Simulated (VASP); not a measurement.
# HPt4 in VASP: notebook

Runs on HPt4. Level: PBE. Tasks: single point.

Program: VASP 6.6.1. These are calculated values, not measurements. Logs are shortened: lines on timing, memory, paths and dates and some standing lists are left out, and cuts for length are marked.

## 1. The cell of the first run

The cell holds a slab with vacuum, 5 atoms: a = 2.807 Å, b = 3.970 Å, c = 21.155 Å, α = 90.00°, β = 90.00°, γ = 90.00°.

## 2. Single point, PBE, collinear spin

The input, INCAR:

```
PREC = Accurate
ENCUT = 520
EDIFF = 1E-6
ISMEAR = 0
SIGMA = 0.1
LREAL = F
LASPH = T
NELM = 150
ALGO = Normal
ISIF = 2
LWAVE = F
LCHARG = F
ISPIN = 2
MAGMOM = 0 0 0 0 1
LORBIT = 11
LMAXMIX = 4
LDIPOL = T
IDIPOL = 3
DIPOL = 0.5 0.5 0.307
GGA = PE
NBANDS = 32
```

The input, KPOINTS:

```
Automatic mesh
0
Gamma
  9 7 1
```

The input, POSCAR:

```
HPt4
1.0
    2.8071640675      0.0000000000      0.0000000000
    0.0000000000      3.9699294961      0.0000000000
    0.0000000000      0.0000000000     21.1553936849
Pt H
4 1
Direct
    0.5000000000      0.5000000000      0.1890770770
    0.0000000000      0.0000000000      0.2554233740
    0.5000000000      0.5000000000      0.3268881911
    0.0000000000      0.0000000000      0.3854994999
    0.5000000000      0.5000000000      0.3793544949
```

Potentials or basis: VASP PAW PBE potentials, release 64 (Pt, H).

The run is started by

```console
$ cat potpaw_PBE.64/Pt/POTCAR potpaw_PBE.64/H/POTCAR > POTCAR
$ mpirun -np 1 vasp_std > vasp.out
```

OUTCAR:

```text
PREC = Accurate
   ENCUT = 520
   EDIFF = 1E-6
   ISMEAR = 0
   LREAL = F
   LASPH = T
   NELM = 150
   ISIF = 2
   ISPIN = 2
   LORBIT = 11
   GGA = PE

 ion  position               nearest neighbor table
   1  0.500  0.500  0.189-   2 2.81   2 2.81   2 2.81   2 2.81   3 2.92
   2  0.000  0.000  0.255-   4 2.75   1 2.81   1 2.81   1 2.81   1 2.81   3 2.86   3 2.86   3 2.86
                             3 2.86
   3  0.500  0.500  0.327-   5 1.11   4 2.73   4 2.73   4 2.73   4 2.73   2 2.86   2 2.86   2 2.86
                             2 2.86   1 2.92
   4  0.000  0.000  0.385-   3 2.73   3 2.73   3 2.73   3 2.73   2 2.75
   5  0.500  0.500  0.379-   3 1.11

  LATTYP: Found a simple orthorhombic cell.
 ALAT       =     2.8071640675
 B/A-ratio  =     1.4142135624
 C/A-ratio  =     7.5362156170

  Lattice vectors:

 A1 = (   2.8071640675,   0.0000000000,   0.0000000000)
 A2 = (   0.0000000000,   3.9699294961,   0.0000000000)
 A3 = (   0.0000000000,   0.0000000000,  21.1553936849)

Analysis of symmetry for initial positions (statically):
=====================================================================
 Subroutine PRICEL returns:
 Original cell was already a primitive cell.

 Routine SETGRP: Setting up the symmetry group for a
 simple orthorhombic supercell.

 Subroutine GETGRP returns: Found  4 space group operations
 (whereof  4 operations were pure point group operations)
 out of a pool of  8 trial point group operations.

The static configuration has the point symmetry C_2v.

Analysis of symmetry for dynamics (positions and initial velocities):
=====================================================================
 Subroutine PRICEL returns:
 Original cell was already a primitive cell.

 Routine SETGRP: Setting up the symmetry group for a
 simple orthorhombic supercell.

 Subroutine GETGRP returns: Found  4 space group operations
 (whereof  4 operations were pure point group operations)
 out of a pool of  8 trial point group operations.

The dynamic configuration has the point symmetry C_2v.

Analysis of structural, dynamic, and magnetic symmetry:
=====================================================================
 Subroutine PRICEL returns:
 Original cell was already a primitive cell.

 Routine SETGRP: Setting up the symmetry group for a
 simple orthorhombic supercell.

 Subroutine GETGRP returns: Found  4 space group operations
 (whereof  4 operations were pure point group operations)
[... 143 lines left out ...]

 number of electron      41.0000002 magnetization      -0.0000756

 number of electron      41.0000002 magnetization       0.0000717

 dipolmoment           0.000000      0.000000     -0.028944 electrons x Angstroem

 Free energy of the ion-electron system (eV)
  ---------------------------------------------------
  ext. energy  EPLUGINS =         0.00000000
  ---------------------------------------------------
  free energy    TOTEN  =       -20.64300317 eV

  energy without entropy =      -20.61029275  energy(sigma->0) =      -20.62664796

 E-fermi :  -0.9613     XC(G=0):  -4.4910

 val. band max:       -0.9776680971   @ k =   0.4444   0.1429   0.0000
 cond. band min:      -0.9356585191   @ k =   0.4444   0.0000   0.0000
 fundamental gap:      0.0420095780
 Fermi energy:        -0.9613095992

 spin component 1

 k-point     1 :       0.0000    0.0000    0.0000
  band No.  band energies     occupation
      1     -10.9284      1.00000
      2      -8.9088      1.00000
      3      -7.3087      1.00000
      4      -7.0515      1.00000
      5      -5.8651      1.00000
      6      -5.4967      1.00000
[... 689 lines left out ...]
     31       8.3102      0.00000
     32       9.2976      0.00000
 Fermi energy:        -0.9613095992

 spin component 2

 k-point     1 :       0.0000    0.0000    0.0000
  band No.  band energies     occupation
      1     -10.9284      1.00000
      2      -8.9088      1.00000
      3      -7.3087      1.00000
      4      -7.0515      1.00000
      5      -5.8651      1.00000
      6      -5.4967      1.00000
[... 689 lines left out ...]
     31       8.3100      0.00000
     32       9.2861      0.00000

------------------------ aborting loop because EDIFF is reached ----------------------------------------

 vacuum level on the upper side and lower side of the slab       (xc-potential included)        -0.232         0.227

  FORCE on cell =-STRESS in cart. coord.  units (eV):
  Direction    XX          YY          ZZ          XY          YZ          ZX
  --------------------------------------------------------------------------------------
  -------------------------------------------------------------------------------------
  Total       -4.1273736     -0.5368716     30.7415757      0.0000000      0.0000000      0.0000000
  in kB      -28.0486949     -3.6484575    208.9127782      0.0000000      0.0000000      0.0000000
  external PRESSURE =      59.0718753 kB  Pullay stress =       0.0000000 kB

 VOLUME and BASIS-vectors are now :
 -----------------------------------------------------------------------------
  energy-cutoff  :      520.00
  volume of cell :      235.76
      direct lattice vectors                 reciprocal lattice vectors
     2.807164068  0.000000000  0.000000000     0.356231405  0.000000000  0.000000000
     0.000000000  3.969929496  0.000000000     0.000000000  0.251893642  0.000000000
     0.000000000  0.000000000 21.155393685     0.000000000  0.000000000  0.047269269

 POSITION                                       TOTAL-FORCE (eV/Angst)
 -----------------------------------------------------------------------------------
      1.40358      1.98496      4.00000         0.000000      0.000000      0.869260
      0.00000      0.00000      5.40358         0.000000      0.000000     -1.421983
      1.40358      1.98496      6.91545         0.000000      0.000000    -27.525802
      0.00000      0.00000      8.15539         0.000000      0.000000      0.252390
      1.40358      1.98496      8.02539         0.000000      0.000000     27.826135
 -----------------------------------------------------------------------------------
    total drift:                                0.000000      0.000000      0.000463

  FREE ENERGIE OF THE ION-ELECTRON SYSTEM (eV)
  ---------------------------------------------------
  free  energy   TOTEN  =       -20.6430031709 eV

  energy  without entropy=      -20.6102927476  energy(sigma->0) =      -20.62664796

 vacuum level on the upper side and lower side of the slab         4.061         4.479

 total charge

# of ion       s       p       d       tot
------------------------------------------
    1        0.596   0.311   8.072   8.979
    2        0.606   0.511   7.998   9.115
    3        0.764   0.700   8.400   9.864
    4        0.584   0.376   8.179   9.139
    5        0.769   0.232   0.000   1.000
--------------------------------------------------
tot          3.319   2.129  32.649  38.097

 magnetization (x)

# of ion       s       p       d       tot
------------------------------------------
    1        0.000   0.000   0.000   0.000
    2       -0.000  -0.000   0.000   0.000
    3       -0.000  -0.000   0.000   0.000
    4        0.000   0.000   0.000   0.000
    5       -0.000   0.000   0.000  -0.000
--------------------------------------------------
tot          0.000  -0.000   0.000   0.000
```

It took 8.4 min on 1 thread of AMD EPYC 7R13 (Zen 3), shared host; peak memory 0.51 GiB.

What came out:

```
Free energy                                           : -20.6430 eV
Largest force                                         : 27.826 eV/Å
Net moment                                            : 0.00 μB per cell
Valence electrons inside the program's atomic spheres : Pt 8.98, 9.12, 9.86, 9.14; H 1.00
```

Forces in eV/Å, atoms in the order of the input:
```
Pt    0.000   0.000   0.869
Pt    0.000   0.000  -1.422
Pt    0.000   0.000 -27.526
Pt    0.000   0.000   0.252
H     0.000   0.000  27.826
```

Levels at points of the mesh, in eV from the Fermi level:
Spin up:
```
           k point  band 19  band 20  band 21  band 22  band 23  band 24
(0.00, 0.00, 0.00)    -0.71    -0.22    -0.20     0.05     0.39     2.83
```
Spin down:
```csv
k point,band 18,band 19,band 20,band 21,band 22,band 23,band 24,band 25
"(0.00, 0.00, 0.00)",-0.72,-0.71,-0.22,-0.20,0.05,0.39,2.83,3.75
```

Caveat: atoms lie so close that the PAW spheres overlap strongly, which falsifies energies and pressures; spin-orbit coupling is left out, which moves the levels of the heavy elements.

## 3. Single point, PBE, collinear spin

The input, INCAR:

```
SYSTEM = HPt4
ALGO = Normal ; DIPOL = 0.5 0.5 0.317
EDIFF = 1E-7 ; ENCUT = 520
GGA = PE ; IDIPOL = 3
ISIF = 2 ; ISMEAR = 0
ISPIN = 2 ; LASPH = .True.
LCHARG = .False. ; LDIPOL = .True.
LMAXMIX = 4 ; LORBIT = 11
LREAL = .False. ; LWAVE = .False.
MAGMOM = 0 0 0 0 1 ; NBANDS = 32
NELM = 150 ; PREC = Accurate
SIGMA = 0.1
```

The input, KPOINTS:

```
k-points
0
Gamma
  9 7 1
  0 0 0
```

Edit POSCAR of step 2 so:

```diff
@@ -12,2 +12,2 @@
     0.0000000000      0.0000000000      0.3854994999
-    0.5000000000      0.5000000000      0.3793544949
+    0.5000000000      0.5000000000      0.4256783787
```

Potentials or basis: VASP PAW PBE potentials, release 64 (Pt, H).

The run is started by

```console
$ cat potpaw_PBE.64/Pt/POTCAR potpaw_PBE.64/H/POTCAR > POTCAR
$ mpirun -np 1 vasp_std > vasp.out
```

OUTCAR:

```text
SYSTEM = HPt4
   EDIFF = 1E-7
   ENCUT = 520
   GGA = PE
   ISIF = 2
   ISMEAR = 0
   ISPIN = 2
   LASPH = .True.
   LORBIT = 11
   LREAL = .False.
   NELM = 150
   PREC = Accurate

 ion  position               nearest neighbor table
   1  0.500  0.500  0.189-   2 2.81   2 2.81   2 2.81   2 2.81   3 2.92
   2  0.000  0.000  0.255-   4 2.75   1 2.81   1 2.81   1 2.81   1 2.81   3 2.86   3 2.86   3 2.86
                             3 2.86
   3  0.500  0.500  0.327-   5 2.09   4 2.73   4 2.73   4 2.73   4 2.73   2 2.86   2 2.86   2 2.86
                             2 2.86   1 2.92
   4  0.000  0.000  0.385-   3 2.73   3 2.73   3 2.73   3 2.73   2 2.75
   5  0.500  0.500  0.426-   3 2.09

  LATTYP: Found a simple orthorhombic cell.
 ALAT       =     2.8071640675
 B/A-ratio  =     1.4142135624
 C/A-ratio  =     7.5362156170

  Lattice vectors:

 A1 = (   2.8071640675,   0.0000000000,   0.0000000000)
 A2 = (   0.0000000000,   3.9699294961,   0.0000000000)
 A3 = (   0.0000000000,   0.0000000000,  21.1553936849)

Analysis of symmetry for initial positions (statically):
=====================================================================
 Subroutine PRICEL returns:
 Original cell was already a primitive cell.

 Routine SETGRP: Setting up the symmetry group for a
 simple orthorhombic supercell.

 Subroutine GETGRP returns: Found  4 space group operations
 (whereof  4 operations were pure point group operations)
 out of a pool of  8 trial point group operations.

The static configuration has the point symmetry C_2v.

Analysis of symmetry for dynamics (positions and initial velocities):
=====================================================================
 Subroutine PRICEL returns:
 Original cell was already a primitive cell.

 Routine SETGRP: Setting up the symmetry group for a
 simple orthorhombic supercell.

 Subroutine GETGRP returns: Found  4 space group operations
 (whereof  4 operations were pure point group operations)
[... 178 lines left out ...]

 spin component 1

 k-point     1 :       0.0000    0.0000    0.0000
  band No.  band energies     occupation
      1      -9.7986      1.00000
      2      -7.6218      1.00000
      3      -7.0661      1.00000
      4      -6.6475      1.00000
      5      -5.9792      1.00000
      6      -5.0250      1.00000
[... 689 lines left out ...]
     31       7.8270      0.00000
     32       8.4940      0.00000
 Fermi energy:        -1.0546899595

 spin component 2

 k-point     1 :       0.0000    0.0000    0.0000
  band No.  band energies     occupation
      1      -9.7986      1.00000
      2      -7.6218      1.00000
      3      -7.0661      1.00000
      4      -6.6475      1.00000
      5      -5.9792      1.00000
      6      -5.0250      1.00000
[... 689 lines left out ...]
     31       7.8268      0.00000
     32       8.4940      0.00000

------------------------ aborting loop because EDIFF is reached ----------------------------------------

 vacuum level on the upper side and lower side of the slab       (xc-potential included)        -0.096         0.024

  FORCE on cell =-STRESS in cart. coord.  units (eV):
  Direction    XX          YY          ZZ          XY          YZ          ZX
  --------------------------------------------------------------------------------------
  -------------------------------------------------------------------------------------
  Total       -6.2780360     -5.1142248     -4.1257960      0.0000000      0.0000000      0.0000000
  in kB      -42.6641094    -34.7551120    -28.0379743      0.0000000      0.0000000      0.0000000
  external PRESSURE =     -35.1523986 kB  Pullay stress =       0.0000000 kB

 VOLUME and BASIS-vectors are now :
 -----------------------------------------------------------------------------
  energy-cutoff  :      520.00
  volume of cell :      235.76
      direct lattice vectors                 reciprocal lattice vectors
     2.807164068  0.000000000  0.000000000     0.356231405  0.000000000  0.000000000
     0.000000000  3.969929496  0.000000000     0.000000000  0.251893642  0.000000000
     0.000000000  0.000000000 21.155393685     0.000000000  0.000000000  0.047269269

 POSITION                                       TOTAL-FORCE (eV/Angst)
 -----------------------------------------------------------------------------------
      1.40358      1.98496      4.00000         0.000000      0.000000      1.181180
      0.00000      0.00000      5.40358         0.000000      0.000000     -1.191900
      1.40358      1.98496      6.91545         0.000000      0.000000      0.784416
      0.00000      0.00000      8.15539         0.000000      0.000000      0.948769
      1.40358      1.98496      9.00539         0.000000      0.000000     -1.722465
 -----------------------------------------------------------------------------------
    total drift:                                0.000000      0.000000      0.000140

  FREE ENERGIE OF THE ION-ELECTRON SYSTEM (eV)
  ---------------------------------------------------
  free  energy   TOTEN  =       -24.4661746683 eV

  energy  without entropy=      -24.4189629835  energy(sigma->0) =      -24.44256883

 vacuum level on the upper side and lower side of the slab         4.247         4.368

 total charge

# of ion       s       p       d       tot
------------------------------------------
    1        0.589   0.316   8.051   8.956
    2        0.608   0.510   7.973   9.091
    3        0.606   0.571   7.979   9.156
    4        0.576   0.401   8.106   9.083
    5        0.369   0.008   0.000   0.377
--------------------------------------------------
tot          2.748   1.807  32.109  36.664

 magnetization (x)

# of ion       s       p       d       tot
------------------------------------------
    1       -0.000  -0.000  -0.000  -0.000
    2        0.000   0.000  -0.000  -0.000
    3        0.000   0.000  -0.000  -0.000
    4       -0.000  -0.000  -0.000  -0.000
    5       -0.000  -0.000   0.000  -0.000
--------------------------------------------------
tot         -0.000  -0.000  -0.000  -0.000
```

It took 11 min on 1 thread of AMD EPYC 7R13 (Zen 3), shared host; peak memory 0.52 GiB.

Results:

- Free energy: -24.4662 eV
- Largest force: 1.722 eV/Å
- Net moment: 0.00 μB per cell
- Valence electrons inside the program's atomic spheres: Pt 8.96, 9.09, 9.16, 9.08; H 0.38

Forces on the atoms (eV/Å):
```
Pt   0.000  0.000  1.181
Pt   0.000  0.000 -1.192
Pt   0.000  0.000  0.784
Pt   0.000  0.000  0.949
H    0.000  0.000 -1.722
```

Levels at points of the mesh, in eV from the Fermi level:
Spin up:
```
           k point  band 19  band 20  band 21  band 22  band 23  band 24
(0.00, 0.00, 0.00)    -0.66    -0.28    -0.19    -0.08     0.35     2.88
```
Spin down:
```
           k point  band 18  band 19  band 20  band 21  band 22  band 23  band 24  band 25
(0.00, 0.00, 0.00)    -0.82    -0.66    -0.28    -0.19    -0.08     0.35     2.88     3.76
```

Caveat: spin-orbit coupling is left out, which moves the levels of the heavy elements.
